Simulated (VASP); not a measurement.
# Si6Ge (Pm-3) in VASP: single point with PBE

Aim: the single point of Si6Ge with PBE.

Everything below comes from runs of VASP 6.6.1. Logs are shortened: lines on timing, memory, paths and dates and some standing lists are left out, and cuts for length are marked.

## 1. The cell of the first run

The structure is cubic, space group Pm-3 (No. 200). The conventional cell has a = 4.915 Å, b = 4.915 Å, c = 4.915 Å, α = 90.00°, β = 90.00°, γ = 90.00°. Si (site symmetry mm2) has 10 Si at 2.40 to 3.01 Å and 2 Ge at 2.76 Å within 3.2 Å. Within 3.6 Å of Ge (site symmetry m-3) lie 12 Si at 2.76 Å.

The cell was generated, and may not be a known phase.

## 2. Single point, PBE

INCAR

```
SYSTEM = Si6Ge
  ALGO = Normal
  EDIFF = 1E-6
  ENCUT = 500
  GGA = PE
  GGA_COMPAT = .FALSE.
  ISIF = 2
  ISMEAR = 0
  LASPH = .TRUE.
  LCHARG = .TRUE.
  LELF = .TRUE.
  LREAL = .FALSE.
  LVHAR = .TRUE.
  LWAVE = .FALSE.
  NBANDS = 28
  NELM = 120
  PREC = Accurate
  SIGMA = 0.2
```

KPOINTS

```
k-points
0
G
  3 3 3
  0 0 0
```

POSCAR

```
Si6Ge
1.0
    4.9153599935      0.0000000000      0.0000000000
    0.0000000000      4.9153599935      0.0000000000
    0.0000000000      0.0000000000      4.9153599935
Si Ge
6 1
Direct
    0.2558236599      0.0000000000      0.5000000000
    0.7441763401      0.0000000000      0.5000000000
    0.5000000000      0.2558236599      0.0000000000
    0.5000000000      0.7441763401      0.0000000000
    0.0000000000      0.5000000000      0.2558236599
    0.0000000000      0.5000000000      0.7441763401
    0.0000000000      0.0000000000      0.0000000000
```

Potentials or basis: VASP PAW PBE potentials, release 64 (Si, Ge_d).

Launch:

```console
> cat potpaw_PBE.64/Si/POTCAR potpaw_PBE.64/Ge_d/POTCAR > POTCAR
> mpirun -np 1 vasp_std > vasp.out
```

OUTCAR:

```text
SYSTEM = Si6Ge
   EDIFF = 1E-6
   ENCUT = 500
   GGA = PE
   ISIF = 2
   ISMEAR = 0
   LASPH = .TRUE.
   LREAL = .FALSE.
   NELM = 120
   PREC = Accurate

 ion  position               nearest neighbor table
   1  0.256  0.000  0.500-   2 2.40   2 2.51   7 2.76   7 2.76   6 3.01   3 3.01   3 3.01   4 3.01
                             4 3.01   5 3.01   6 3.01   5 3.01
   2  0.744  0.000  0.500-   1 2.40   1 2.51   7 2.76   7 2.76   5 3.01   6 3.01   3 3.01   3 3.01
                             4 3.01   4 3.01   5 3.01   6 3.01
   3  0.500  0.256  0.000-   4 2.40   4 2.51   7 2.76   7 2.76   6 3.01   2 3.01   1 3.01   2 3.01
                             1 3.01   5 3.01   6 3.01   5 3.01
   4  0.500  0.744  0.000-   3 2.40   3 2.51   7 2.76   7 2.76   5 3.01   6 3.01   2 3.01   1 3.01
                             2 3.01   5 3.01   6 3.01   1 3.01
   5  0.000  0.500  0.256-   6 2.40   6 2.51   7 2.76   7 2.76   1 3.01   2 3.01   3 3.01   1 3.01
                             2 3.01   4 3.01   3 3.01   4 3.01
   6  0.000  0.500  0.744-   5 2.40   5 2.51   7 2.76   7 2.76   4 3.01   1 3.01   2 3.01   1 3.01
                             2 3.01   3 3.01   3 3.01   4 3.01
   7  0.000  0.000  0.000-   1 2.76   2 2.76   3 2.76   4 2.76   5 2.76   6 2.76   1 2.76   2 2.76
                             5 2.76   6 2.76   3 2.76   4 2.76

  LATTYP: Found a simple cubic cell.
 ALAT       =     4.9153599935

  Lattice vectors:

 A1 = (   4.9153599935,   0.0000000000,   0.0000000000)
 A2 = (   0.0000000000,   4.9153599935,   0.0000000000)
 A3 = (   0.0000000000,   0.0000000000,   4.9153599935)

Analysis of symmetry for initial positions (statically):
=====================================================================
 Subroutine PRICEL returns:
 Original cell was already a primitive cell.

 Routine SETGRP: Setting up the symmetry group for a
 simple cubic supercell.

 Subroutine GETGRP returns: Found 24 space group operations
 (whereof 24 operations were pure point group operations)
 out of a pool of 48 trial point group operations.

The static configuration has the point symmetry T_h .

Analysis of symmetry for dynamics (positions and initial velocities):
=====================================================================
 Subroutine PRICEL returns:
 Original cell was already a primitive cell.

 Routine SETGRP: Setting up the symmetry group for a
 simple cubic supercell.

 Subroutine GETGRP returns: Found 24 space group operations
 (whereof 24 operations were pure point group operations)
 out of a pool of 48 trial point group operations.

[... 95 lines left out ...]
   ISIF   =      2    stress and relaxation
   ISYM   =      2    0-nonsym 1-usesym 2-fastsym
   POTIM  = 0.5000    time-step for ionic-motion
   TEBEG  =    0.0;   TEEND  =   0.0 temperature during run
   PSTRESS=    0.0 pullay stress
   NELECT =      38.0000    total number of electrons
   NUPDOWN=      -1.0000    fix difference up-down
   EMIN   =  10.00;   EMAX   =-10.00  energy-range for DOS
   EFERMI =   0.00;   METHOD = LEGACY
   ISMEAR =     0;   SIGMA  =   0.20  broadening in eV -4-tet -1-fermi 0-gaus
   EFERMI_NEDOS =   21; number of points for ismear=-14 and -15
   IALGO  =     38    algorithm
   IMIX   =      4    mixing-type and parameters
     AMIX     =   0.40;   BMIX     =  1.00
     AMIX_MAG =   1.60;   BMIX_MAG =  1.00
  volume/ion in A,a.u.               =      16.97       114.49
  Fermi-wavevector in a.u.,A,eV,Ry     =   1.119732  2.115986 17.058977  1.253799
  Thomas-Fermi vector in A             =   2.256373
   LORBIT       =      0    0 simple, 1 ext, 2 COOP (PROOUT), +10 PAW based schemes
   GGA     = PE    functional components
   LHFCALC =     F    Hartree Fock is set to
   AEXX    =    0.0000 exact exchange contribution
   IVDW    =     0    specifies the selected vdW correction
   LEPSILON=     F    determine dielectric tensor
   LRPA    =     F    only Hartree local field effects (RPA)
 non-spin polarized calculation
 Gauss-broadening in eV      SIGMA  =   0.20
  energy-cutoff  :      500.00
  volume of cell :      118.76
 maximum number of plane-waves:      3018
 NGX is ok and might be reduce to    36

 number of electron      37.9999997 magnetization

 Free energy of the ion-electron system (eV)
  ---------------------------------------------------
  ext. energy  EPLUGINS =         0.00000000
  ---------------------------------------------------
  free energy    TOTEN  =       -32.08491236 eV

  energy without entropy =      -31.95954752  energy(sigma->0) =      -32.02222994

 E-fermi :   7.9413     XC(G=0): -10.6077

 val. band max:        7.8134678343   @ k =   0.3333   0.3333   0.3333
 cond. band min:       8.0183145752   @ k =   0.3333   0.3333   0.0000
 fundamental gap:      0.2048467409
 Fermi energy:         7.9413042296

 k-point     1 :       0.0000    0.0000    0.0000
  band No.  band energies     occupation
      1     -16.6102      2.00000
      2     -16.6102      2.00000
      3     -16.6026      2.00000
      4     -16.6026      2.00000
      5     -16.6026      2.00000
      6      -5.5937      2.00000
[... 113 lines left out ...]
     27      12.2175      0.00000
     28      12.8959      0.00000

------------------------ aborting loop because EDIFF is reached ----------------------------------------

  FORCE on cell =-STRESS in cart. coord.  units (eV):
  Direction    XX          YY          ZZ          XY          YZ          ZX
  --------------------------------------------------------------------------------------
  -------------------------------------------------------------------------------------
  Total       -0.1769634     -0.1769634     -0.1769634      0.0000000      0.0000000      0.0000000
  in kB       -2.3874162     -2.3874162     -2.3874162      0.0000000      0.0000000      0.0000000
  external PRESSURE =      -2.3874162 kB  Pullay stress =       0.0000000 kB

 VOLUME and BASIS-vectors are now :
 -----------------------------------------------------------------------------
  energy-cutoff  :      500.00
  volume of cell :      118.76
      direct lattice vectors                 reciprocal lattice vectors
     4.915359994  0.000000000  0.000000000     0.203443899  0.000000000  0.000000000
     0.000000000  4.915359994  0.000000000     0.000000000  0.203443899  0.000000000
     0.000000000  0.000000000  4.915359994     0.000000000  0.000000000  0.203443899

 POSITION                                       TOTAL-FORCE (eV/Angst)
 -----------------------------------------------------------------------------------
      1.25747      0.00000      2.45768         0.010749     -0.000000      0.000000
      3.65789      0.00000      2.45768        -0.010749     -0.000000      0.000000
      2.45768      1.25747      0.00000         0.000000      0.010749      0.000000
      2.45768      3.65789      0.00000        -0.000000     -0.010749      0.000000
      0.00000      2.45768      1.25747        -0.000000     -0.000000      0.010749
      0.00000      2.45768      3.65789         0.000000     -0.000000     -0.010749
      0.00000      0.00000      0.00000         0.000000     -0.000000      0.000000
 -----------------------------------------------------------------------------------
    total drift:                               -0.000000     -0.000000      0.000000

  FREE ENERGIE OF THE ION-ELECTRON SYSTEM (eV)
  ---------------------------------------------------
  free  energy   TOTEN  =       -32.0849123554 eV

  energy  without entropy=      -31.9595475209  energy(sigma->0) =      -32.02222994
```

stdout:

```text
POSCAR found type information on POSCAR SiGe
 POSCAR found :  2 types and       7 ions
 scaLAPACK will be used
 LDA part: xc-table for (Slater+PW92), standard interpolation
 POSCAR, INCAR and KPOINTS ok, starting setup
 FFT: planning ... GRIDC
 FFT: planning ... GRID_SOFT
 FFT: planning ... GRID
 WAVECAR not read
 entering main loop
```

Wall time 8.5 s (1 thread of Intel Xeon 8481C, shared host); peak memory 0.2 GiB.

Results:

```yaml
Free_energy: -32.0849 eV
Pressure: -0.2 GPa
Largest_force: 0.011 eV/Å
Band_gap_on_the_k_mesh: zero (bands 19 and 20 overlap by 0.77 eV)
```

Forces on the atoms (eV/Å):
```
Si   0.011  0.000  0.000
Si  -0.011  0.000  0.000
Si   0.000  0.011  0.000
Si   0.000 -0.011  0.000
Si   0.000  0.000  0.011
Si   0.000  0.000 -0.011
Ge   0.000  0.000  0.000
```

Levels at points of the mesh, in eV from the Fermi level:
```tsv
k point	band 17	band 18	band 19	band 20	band 21	band 22
(0.00, 0.00, 0.00)	-1.76	-0.60	-0.60	-0.60	-0.47	-0.47
```

Caveat: the k points lie up to 0.43 Å⁻¹ apart, too coarse for converged energies and pressures of a metal; semilocal functionals underestimate gaps, and a narrow one can read as zero.

The gap in the log of VASP goes by the Fermi energy; the results here count the filled bands.